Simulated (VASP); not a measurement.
A run of VASP 6.6.1 is set up as follows.

Contents of INCAR:

```
SYSTEM = Cr
PREC = Accurate
ENCUT = 500
EDIFF = 1E-6
ISMEAR = -1
SIGMA = 0.1
LREAL = .FALSE.
LASPH = .TRUE.
NELM = 120
ALGO = Normal
ISIF = 2
LWAVE = .FALSE.
LCHARG = .TRUE.
GGA = PE
LELF = .TRUE.
LVHAR = .TRUE.
NBANDS = 12
GGA_COMPAT = .FALSE.
```

KPOINTS

```
Automatic mesh
0
G
  2 2 2
  0 0 0
```

File POSCAR:

```
Cr
1.0
   -1.4243177237      1.4243177237      1.4243177237
    1.4243177237     -1.4243177237      1.4243177237
    1.4243177237      1.4243177237     -1.4243177237
Cr
1
Direct
    0.0000000000      0.0000000000      0.0000000000
```

Potentials or basis: VASP PAW PBE potentials, release 64 (Cr_pv).

Launch:

```sh
$ cat potpaw_PBE.64/Cr_pv/POTCAR > POTCAR
$ mpirun -np 1 vasp_std > vasp.out
```

Task: Estimate the pressure.

Result: 9.8 GPa.

Task: What does it give for the band gap on the k mesh?

Result: Zero (band 6 reaches 13.48 eV, above the bottom of band 7 at 10.11 eV).

Caveat: the k points lie up to 1.56 Å⁻¹ apart; the run has no spin polarisation. Spin polarisation is off, so any magnetic state and its effect on volume and gap are missing.

Time and hardware: the PBE single point behind this needed 2.2 s on one MPI rank of Intel Xeon 6975P-C (Granite Rapids). The host was shared with other jobs, which can slow a run.
